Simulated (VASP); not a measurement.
# TaC (Fm-3m) in VASP: electric field gradients with LDA

Aim: the electric field gradients of TaC with LDA.

All numbers are computed with VASP 6.6.1; they aren't measurements. Logs are shortened: lines on timing, memory, paths and dates and some standing lists are left out, and cuts for length are marked.

## Step 1: The cell of the first run

It takes space group Fm-3m (No. 225, cubic). The conventional cell has a = 4.454 Å, b = 4.454 Å, c = 4.454 Å, α = 90.00°, β = 90.00°, γ = 90.00°. Within 2.9 Å of Ta (site symmetry m-3m) lie 6 C at 2.23 Å. Within 2.9 Å of C (site symmetry m-3m) lie 6 Ta at 2.23 Å.

## Step 2: Electric field gradients, LDA

Input file INCAR:

```
SYSTEM = TaC
PREC     = Accurate       ! precision mode
ENCUT    = 520            ! plane-wave cutoff, eV
EDIFF    = 1E-8           ! SCF threshold, eV
ISMEAR   = -1             ! smearing method
SIGMA    = 0.05           ! smearing width, eV
LREAL    = .FALSE.        ! projectors in reciprocal space
LASPH    = .TRUE.         ! aspherical terms in the spheres
NELM     = 120            ! most SCF steps
ALGO     = Normal         ! electronic algorithm
ISIF     = 2              ! what is computed and relaxed
LWAVE    = .FALSE.        ! write WAVECAR
LCHARG   = .FALSE.        ! write CHGCAR
GGA      = CA             ! functional
LEFG     = .TRUE.       
NBANDS   = 16             ! bands
GGA_COMPAT= .FALSE.
```

Input file KPOINTS:

```
regular mesh
0
G
  16 16 16
  0 0 0
```

Input file POSCAR:

```
TaC
1.0
    0.0000000000      2.2270000000      2.2270000000
    2.2270000000      0.0000000000      2.2270000000
    2.2270000000      2.2270000000      0.0000000000
Ta C
1 1
Direct
    0.0000000000      0.0000000000      0.0000000000
    0.5000000000      0.5000000000      0.5000000000
```

Potentials or basis: VASP PAW LDA potentials, release 64 (Ta_sv_GW, C).

On the command line:

```sh
cat potpaw_LDA.64/Ta_sv_GW/POTCAR potpaw_LDA.64/C/POTCAR > POTCAR
mpirun -np 1 vasp_std > vasp.out
```

OUTCAR:

```text
SYSTEM = TaC
   PREC = Accurate
   ENCUT = 520
   EDIFF = 1E-8
   ISMEAR = -1
   LREAL = .FALSE.
   LASPH = .TRUE.
   NELM = 120
   ISIF = 2
   GGA = CA

 ion  position               nearest neighbor table
   1  0.000  0.000  0.000-   2 2.23   2 2.23   2 2.23   2 2.23   2 2.23   2 2.23
   2  0.500  0.500  0.500-   1 2.23   1 2.23   1 2.23   1 2.23   1 2.23   1 2.23

  LATTYP: Found a face centered cubic cell.
 ALAT       =     4.4540000000

  Lattice vectors:

 A1 = (   0.0000000000,   2.2270000000,   2.2270000000)
 A2 = (   2.2270000000,   0.0000000000,   2.2270000000)
 A3 = (   2.2270000000,   2.2270000000,   0.0000000000)

Analysis of symmetry for initial positions (statically):
=====================================================================
 Subroutine PRICEL returns:
 Original cell was already a primitive cell.

 Routine SETGRP: Setting up the symmetry group for a
 face centered cubic supercell.

 Subroutine GETGRP returns: Found 48 space group operations
 (whereof 48 operations were pure point group operations)
 out of a pool of 48 trial point group operations.

The static configuration has the point symmetry O_h .

Analysis of symmetry for dynamics (positions and initial velocities):
=====================================================================
 Subroutine PRICEL returns:
 Original cell was already a primitive cell.

 Routine SETGRP: Setting up the symmetry group for a
 face centered cubic supercell.

 Subroutine GETGRP returns: Found 48 space group operations
 (whereof 48 operations were pure point group operations)
 out of a pool of 48 trial point group operations.

The dynamic configuration has the point symmetry O_h .

 Subroutine INISYM returns: Found 48 space group operations
 (whereof 48 operations are pure point group operations),
 and found     1 'primitive' translations

----------------------------------------------------------------------------------------

                                     Primitive cell

  volume of cell :      22.0897

  direct lattice vectors                    reciprocal lattice vectors
     0.000000000  2.227000000  2.227000000    -0.224517288  0.224517288  0.224517288
     2.227000000  0.000000000  2.227000000     0.224517288 -0.224517288  0.224517288
     2.227000000  2.227000000  0.000000000     0.224517288  0.224517288 -0.224517288

  length of vectors
     3.149453603  3.149453603  3.149453603     0.388875350  0.388875350  0.388875350

  position of ions in fractional coordinates (direct lattice)
     0.000000000  0.000000000  0.000000000
     0.500000000  0.500000000  0.500000000

  ion indices of the primitive-cell ions
   primitive index   ion index
                 1           1
                 2           2

----------------------------------------------------------------------------------------

 KPOINTS: regular mesh

Automatic generation of k-mesh.
 Grid dimensions read from file:
 generate k-points for:   16   16   16

 Generating k-lattice:

  Cartesian coordinates                     Fractional coordinates (reciprocal lattice)
    -0.014032330  0.014032330  0.014032330     0.062500000  0.000000000  0.000000000
     0.014032330 -0.014032330  0.014032330     0.000000000  0.062500000  0.000000000
     0.014032330  0.014032330 -0.014032330     0.000000000  0.000000000  0.062500000

  Length of vectors
     0.024304709  0.024304709  0.024304709

  Shift w.r.t. Gamma in fractional coordinates (k-lattice)
     0.000000000  0.000000000  0.000000000

 Subroutine IBZKPT returns following result:
 ===========================================

 Found    145 irreducible k-points:

 Following reciprocal coordinates:
            Coordinates               Weight
  0.000000  0.000000  0.000000      1.000000
  0.062500  0.000000  0.000000      8.000000
  0.125000  0.000000  0.000000      8.000000
  0.187500  0.000000  0.000000      8.000000
  0.250000  0.000000  0.000000      8.000000
  0.312500  0.000000  0.000000      8.000000
[... 16 lines left out ...]
 -0.125000  0.062500  0.000000     24.000000
 -0.062500  0.062500  0.000000     12.000000
 [... further k-points ...]
   k-points           NKPTS =    145   k-points in BZ     NKDIM =    145   number of bands    NBANDS=     16
   number of dos      NEDOS =    301   number of ions     NIONS =      2
   total plane-waves  NPLWV =  13824
   dimension x,y,z NGX =    24 NGY =   24 NGZ =   24
   dimension x,y,z NGXF=    48 NGYF=   48 NGZF=   48
   ions per type =               1   1
   NGX,Y,Z   is equivalent  to a cutoff of  12.67, 12.67, 12.67 a.u.
   NGXF,Y,Z  is equivalent  to a cutoff of  25.34, 25.34, 25.34 a.u.
 SYSTEM =  TaC
   PREC   = accura    normal or accurate (medium, high low for compatibility)
   ISTART =      0    job   : 0-new  1-cont  2-samecut
   ICHARG =      2    charge: 1-file 2-atom 10-const
   ISPIN  =      1    spin polarized calculation?
   LNONCOLLINEAR =      F non collinear calculations
   LSORBIT =      F    spin-orbit coupling
   LASPH  =      T    aspherical Exc in radial PAW
   ENCUT  =  520.0 eV  38.22 Ry    6.18 a.u.   5.86  5.86  5.86*2*pi/ulx,y,z
   NELM   =    120;   NELMIN=  2; NELMDL= -5     # of ELM steps
   EDIFF  = 0.1E-07   stopping-criterion for ELM
   LREAL  =      F    real-space projection
   EDIFFG = 0.1E-06   stopping-criterion for IOM
   NSW    =      0    number of steps for IOM
   IBRION =     -1    ionic relax: 0-MD 1-quasi-New 2-CG
   NFREE  =      0    steps in history (QN), initial steepest desc. (CG)
   ISIF   =      2    stress and relaxation
   ISYM   =      2    0-nonsym 1-usesym 2-fastsym
   POTIM  = 0.5000    time-step for ionic-motion
   TEBEG  =    0.0;   TEEND  =   0.0 temperature during run
   PSTRESS=    0.0 pullay stress
   NELECT =      17.0000    total number of electrons
   NUPDOWN=      -1.0000    fix difference up-down
   EMIN   =  10.00;   EMAX   =-10.00  energy-range for DOS
   EFERMI =   0.00;   METHOD = LEGACY
   ISMEAR =    -1;   SIGMA  =   0.05  broadening in eV -4-tet -1-fermi 0-gaus
   EFERMI_NEDOS =   21; number of points for ismear=-14 and -15
   IALGO  =     38    algorithm
   IMIX   =      4    mixing-type and parameters
     AMIX     =   0.40;   BMIX     =  1.00
     AMIX_MAG =   1.60;   BMIX_MAG =  1.00
  volume/ion in A,a.u.               =      11.04        74.53
  Fermi-wavevector in a.u.,A,eV,Ry     =   1.500241  2.835044 30.622931  2.250722
  Thomas-Fermi vector in A             =   2.611767
   LORBIT       =      0    0 simple, 1 ext, 2 COOP (PROOUT), +10 PAW based schemes
   GGA     = CA    functional components
   LHFCALC =     F    Hartree Fock is set to
   AEXX    =    0.0000 exact exchange contribution
   IVDW    =     0    specifies the selected vdW correction
   LEPSILON=     F    determine dielectric tensor
   LRPA    =     F    only Hartree local field effects (RPA)
 non-spin polarized calculation
  energy-cutoff  :      520.00
  volume of cell :       22.09
 maximum number of plane-waves:       609
   NGX = 11   NGY = 11   NGZ = 11

 number of electron      16.9999998 magnetization

 Free energy of the ion-electron system (eV)
  ---------------------------------------------------
  ext. energy  EPLUGINS =         0.00000000
  ---------------------------------------------------
  free energy    TOTEN  =       -26.78971148 eV

  energy without entropy =      -26.78643392  energy(sigma->0) =      -26.78807270

 E-fermi :  12.2034     XC(G=0): -13.7663

 val. band max:       12.1739885013   @ k =   0.4375   0.1875   0.0625
 cond. band min:      12.2117201509   @ k =   0.1250   0.0625   0.0000
 fundamental gap:      0.0377316496
 Fermi energy:        12.2034202811

 k-point     1 :       0.0000    0.0000    0.0000
  band No.  band energies     occupation
      1     -56.1662      2.00000
      2     -22.6165      2.00000
      3     -22.6165      2.00000
      4     -22.6165      2.00000
      5      -2.3781      2.00000
      6      10.8646      2.00000
[... 8 lines left out ...]
     15      22.1466      0.00000
     16      36.3194      0.00000
[... 419 lines left out ...]
 k-point    24 :      -0.0625    0.0625    0.0000
  band No.  band energies     occupation
      1     -56.1613      2.00000
      2     -22.6863      2.00000
      3     -22.6363      2.00000
      4     -22.6187      2.00000
      5      -2.0852      2.00000
      6       9.8032      2.00000
[... 8 lines left out ...]
     15      22.8646      0.00000
     16      33.2894      0.00000

 [... further k-points ...]

------------------------ aborting loop because EDIFF is reached ----------------------------------------

  FORCE on cell =-STRESS in cart. coord.  units (eV):
  Direction    XX          YY          ZZ          XY          YZ          ZX
  --------------------------------------------------------------------------------------
  -------------------------------------------------------------------------------------
  Total       -1.1752657     -1.1752657     -1.1752657     -0.0000000      0.0000000     -0.0000000
  in kB      -85.2424634    -85.2424634    -85.2424634     -0.0000000      0.0000000     -0.0000000
  external PRESSURE =     -85.2424634 kB  Pullay stress =       0.0000000 kB

 VOLUME and BASIS-vectors are now :
 -----------------------------------------------------------------------------
  energy-cutoff  :      520.00
  volume of cell :       22.09
      direct lattice vectors                 reciprocal lattice vectors
     0.000000000  2.227000000  2.227000000    -0.224517288  0.224517288  0.224517288
     2.227000000  0.000000000  2.227000000     0.224517288 -0.224517288  0.224517288
     2.227000000  2.227000000  0.000000000     0.224517288  0.224517288 -0.224517288

 POSITION                                       TOTAL-FORCE (eV/Angst)
 -----------------------------------------------------------------------------------
      0.00000      0.00000      0.00000         0.000000      0.000000      0.000000
      2.22700      2.22700      2.22700         0.000000      0.000000     -0.000000
 -----------------------------------------------------------------------------------
    total drift:                                0.000000     -0.000000     -0.000000

  FREE ENERGIE OF THE ION-ELECTRON SYSTEM (eV)
  ---------------------------------------------------
  free  energy   TOTEN  =       -26.7897114767 eV

  energy  without entropy=      -26.7864339156  energy(sigma->0) =      -26.78807270

 Electric field gradients (V/A^2)
---------------------------------------------------------------------
 ion       V_xx      V_yy      V_zz      V_xy      V_xz      V_yz
---------------------------------------------------------------------
   1       0.000     0.000     0.000     0.001     0.001     0.001
   2       0.000     0.000     0.000     0.000     0.000     0.000
---------------------------------------------------------------------

 Electric field gradients after diagonalization (V/A^2)
 (convention: |V_zz| > |V_xx| > |V_yy|)
----------------------------------------------------------------------
 ion       V_xx      V_yy      V_zz     asymmetry (V_yy - V_xx)/ V_zz
----------------------------------------------------------------------
   1      -0.001    -0.001     0.001       0.000
   2      -0.000    -0.000     0.001       0.000
----------------------------------------------------------------------

           NMR quadrupolar parameters

 Cq : quadrupolar parameter    Cq=e*Q*V_zz/h
 eta: asymmetry parameters     (V_yy - V_xx)/ V_zz
 Q  : nuclear electric quadrupole moment in mb (millibarn)
----------------------------------------------------------------------
 ion       Cq(MHz)       eta       Q (mb)
----------------------------------------------------------------------
   1       0.000       0.000       1.000
   2       0.000       0.000       1.000
----------------------------------------------------------------------
```

It took 24 s on 1 thread of Intel Xeon Platinum 8488C (Sapphire Rapids), shared host; peak memory 0.17 GiB.

What came out:

```
Free energy                             : -26.7897 eV
Pressure                                : -8.5 GPa
Band gap on the k mesh                  : zero (an odd number of electrons rules out a gap without spin polarisation)
Largest electric field gradient by atom : under 0.05 V/Å² on every atom
```

Caveat: the cell stands under tension; spin-orbit coupling is left out, which moves the levels of the heavy elements; an odd number of electrons without spin polarisation forces a metal; a magnetic or distorted state may lie lower.

The gap in the log of VASP goes by the Fermi energy; the results here count the filled bands.